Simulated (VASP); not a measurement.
Write the native input for VASP 6.6.1 that does the following.

| Item | Value |
| --- | --- |
| Task | single point |
| Functional | PBE |
| Potentials or basis | VASP PAW PBE potentials, release 64 (Sc_sv, Ga_d, S) |
| Cutoff | 520 eV |
| k mesh | 5 × 5 × 2 |
| Occupations | gaussian, width 0.2 eV |
| Spin | no spin polarisation |
| Dipole correction | no |
| Further INCAR settings | ALGO = Fast; EDIFF = 1e-07; NBANDS = 49 |

The structure of Sc2Ga4S lies in POSCAR:

```
Sc2Ga4S
1.0
    4.1171468445      0.0000000000      0.0000000000
   -2.0585734223      3.5655537584      0.0000000000
    0.0000000000      0.0000000000      9.4359456307
Sc Ga S
2 4 1
Direct
    0.3333333333      0.6666666667      0.1391852455
    0.6666666667      0.3333333333      0.8608147545
    0.0000000000      0.0000000000      0.6327130734
    0.3333333333      0.6666666667      0.6996447103
    0.0000000000      0.0000000000      0.3672869266
    0.6666666667      0.3333333333      0.3003552897
    0.0000000000      0.0000000000      0.0000000000
```

One way to write it, as run:

INCAR

```
SYSTEM = Sc2Ga4S
PREC = Accurate ; ENCUT = 520
EDIFF = 1E-7 ; ISMEAR = 0
SIGMA = 0.2 ; LREAL = .FALSE.
LASPH = .TRUE. ; NELM = 80
ALGO = Fast ; ISIF = 2
LWAVE = .FALSE. ; LCHARG = .TRUE.
GGA = PE ; LELF = .TRUE.
LVHAR = .TRUE. ; NBANDS = 49
```

KPOINTS

```
Automatic mesh
0
G
  5 5 2
  0 0 0
```

Potentials or basis: VASP PAW PBE potentials, release 64 (Sc_sv, Ga_d, S).

Run with:

```bash
$ cat potpaw_PBE.64/Sc_sv/POTCAR potpaw_PBE.64/Ga_d/POTCAR potpaw_PBE.64/S/POTCAR > POTCAR
$ mpirun -np 1 vasp_std > vasp.out
```

Results of the run:

```yaml
Pressure: 0.4 GPa
Largest_force: 0.074 eV/Å
Band_gap_on_the_k_mesh: zero (bands 40 and 41 overlap by 0.80 eV)
```

Run time: 3.4 min on 1 thread of Oxide Virtual Turin-like Processor, with other jobs on the host, peak memory 0.25 GiB.
